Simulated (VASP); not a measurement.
## CaO: single point with LDA

Crystal: CaO.

```
Ca O
1.0
    -0.01961    2.33995    2.33995
     2.33995   -0.01961    2.33995
     2.33995    2.33995   -0.01961
Ca O
1 1
Direct
  0.00000 0.00000 0.00000
  0.50000 0.50000 0.50000
```

| Property | Result |
| --- | --- |
| Program | VASP 6.6.1 |
| Task | single point |
| Functional | LDA |
| Potentials or basis | VASP PAW LDA potentials, release 64 (Ca_sv, O) |
| Cutoff | 600 eV |
| k mesh | 9 × 9 × 9 |
| Occupations | gaussian, width 0.01 eV |
| Spin | no spin polarisation |

```
Pressure               : 1.6 GPa
Band gap on the k mesh : 3.45 eV (least direct gap 3.82 eV)
```

Stress tensor (GPa, compression positive):
```
1.56 0.65 0.65
0.65 1.56 0.65
0.65 0.65 1.56
```

Levels at points of the mesh, in eV from the valence-band top:
```tsv
k point	band 4	band 5	band 6	band 7	band 8	band 9	band 10	band 11	band 12	band 13
(0.00, 0.00, 0.00)	-17.82	-15.37	-0.04	-0.04	0.00	5.10	6.18	6.18	6.33	7.92
```

Run time: 29 s on 1 thread of Intel Xeon 8259CL, with other jobs on the host, peak memory 0.17 GiB.

A k mesh can miss the band edges.
